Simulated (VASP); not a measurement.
A run of VASP 6.6.1:

File INCAR:

```
SYSTEM = WS2F
ALGO = Normal
EDIFF = 1E-6
ENCUT = 600
GGA = PE
GGA_COMPAT = .FALSE.
ISIF = 2
ISMEAR = 0
LASPH = .TRUE.
LCHARG = .TRUE.
LELF = .TRUE.
LREAL = .FALSE.
LVHAR = .TRUE.
LWAVE = .FALSE.
NBANDS = 43
NELM = 120
PREC = Accurate
SIGMA = 0.15
```

KPOINTS

```
k-points
0
G
  2 2 2
  0 0 0
```

Contents of POSCAR:

```
WS2F
1.0
    3.5582261305     -3.5173606297      0.0000000000
    3.5582261305      3.5173606297      0.0000000000
    0.0000000000      0.0000000000      6.6117154384
W S F
2 4 2
Direct
    0.0000000000      0.5000000000      0.9290964474
    0.5000000000      0.0000000000      0.9290964474
    0.6990081809      0.3009918191      0.1398641701
    0.3009918191      0.6990081809      0.1398641701
    0.0000000000      0.5000000000      0.6091393592
    0.5000000000      0.0000000000      0.6091393592
    0.0000000000      0.0000000000      0.4040281547
    0.0000000000      0.0000000000      0.8945369520
```

Potentials or basis: VASP PAW PBE potentials, release 64 (W_sv, S, F).

Run with:

```bash
$ cat potpaw_PBE.64/W_sv/POTCAR potpaw_PBE.64/S/POTCAR potpaw_PBE.64/F/POTCAR > POTCAR
$ mpirun -np 1 vasp_std > vasp.out
```

Hardware: 1 thread of Intel Xeon 8481C (shared host).

Problem. Estimate the wall time of this run.

Solution. It took 100 s on 1 thread of Intel Xeon 8481C, on a shared host, peak memory 0.3 GiB. Counts: scf iterations 18, k points 6.
